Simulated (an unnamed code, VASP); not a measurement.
**One calculation of Sn2O, two programs**

```xyz
3
Lattice="3.1849 0.0000 0.0000 -1.5924 2.7582 0.0000 0.0000 0.0000 6.7897" Properties=species:S:1:pos:R:3 pbc="T T T"
Sn    1.5924    0.9194    1.6642
Sn    0.0000    1.8388    5.1255
O     0.0000    0.0000    0.0000
```

Alike in both runs: functional r2SCAN; k mesh 12 × 12 × 4; occupations gaussian, width 0.1 eV; no spin polarisation.

The unnamed code relaxed the structure, and its values are those at the end. VASP's run is a single point on that final structure, the one shown.

```csv
,VASP,unnamed code
version,VASP 6.6.1,unnamed code
potentials or method,"VASP PAW PBE potentials, release 64 (Sn_d, O)","scalar-relativistic, plane waves, PAW"
plane-wave cutoff (eV),660,500
valence electrons in the cell,34,34
```

The unnamed code gave:

| Quantity | Value |
| --- | --- |
| gap on the k mesh at the Fermi level (eV) | none |
| pressure (GPa) | 0.1 |
| rms of the force components (eV/Å) | 0.002 |

Problem. Estimate VASP's values.

Solution. gap on the k mesh at the Fermi level (eV): none; pressure (GPa): 0.3; rms of the force components (eV/Å): 0.025.

VASP's potentials were made for PBE, not for r2SCAN. A gap of «none» marks a metal or a gap that the smearing closes.

Run times:

|  | unnamed code | VASP |
| --- | --- | --- |
| wall time | 118 s | not given |
| run on | 1 thread | 1 core |
| processor | virtual AMD Turin (Zen 5) | Intel Xeon 6975P-C (Granite Rapids) |
| launch command | `dft run input.yaml --threads 1 --pin off --max-ram 2560MiB --backend cpu --events-out ev --progress --plain --runs-dir out` | `mpirun -np 1 vasp_std > vasp.out` |

Each time is that of a single run on a host shared with other jobs, which can slow it. The unnamed code's time covers its whole relaxation, of 17 steps. The unnamed code was a development build. These times show the scale of the cost.
